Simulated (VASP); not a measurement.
Set up this calculation in VASP 6.6.1, as the native input.

| Item | Value |
| --- | --- |
| Task | single point |
| Functional | PBE |
| Potentials or basis | VASP PAW PBE potentials, release 64 (Ca_sv, O) |
| Cutoff | 520 eV |
| k mesh | 9 × 9 × 6 |
| Occupations | gaussian, width 0.05 eV |
| Spin | no spin polarisation |
| Dipole correction | no |
| Further INCAR settings | ALGO = Normal; EDIFF = 1e-07; NBANDS = 24 |

The structure of CaO lies in POSCAR:

```
CaO
1.0
    3.8722165498      0.0000000000      0.0000000000
   -1.9361082749      3.3534379011      0.0000000000
    0.0000000000      0.0000000000      4.7130674098
Ca O
2 2
Direct
    0.3333333333      0.6666666667      0.7500000000
    0.6666666667      0.3333333333      0.2500000000
    0.3333333333      0.6666666667      0.2500000000
    0.6666666667      0.3333333333      0.7500000000
```

This cell differs from its parent crystal: strain -0.030 along x and y, -0.015 along z.

The input as run:

INCAR

```
  PREC = Accurate
  ENCUT = 520
  EDIFF = 1E-7
  ISMEAR = 0
  SIGMA = 0.05
  LREAL = F
  LASPH = T
  NELM = 100
  ALGO = Normal
  ISIF = 2
  LWAVE = F
  LCHARG = F
  GGA = PE
  NBANDS = 24
```

KPOINTS

```
regular mesh
0
Gamma
  9 9 6
```

Potentials or basis: VASP PAW PBE potentials, release 64 (Ca_sv, O).

Run with:

```sh
$ cat potpaw_PBE.64/Ca_sv/POTCAR potpaw_PBE.64/O/POTCAR > POTCAR
$ mpirun -np 1 vasp_std > vasp.out
```

Results of the run:

```
Pressure               : 9.6 GPa
Band gap on the k mesh : 3.49 eV
```

Caveat: the cell differs from its parent crystal (strain -0.030 along x and y, -0.015 along z); the cell stands under pressure.

Wall time 34 s on 1 thread of Intel(R) Xeon(R) 6975P-C (Granite Rapids), on a shared host, peak memory 0.21 GiB.
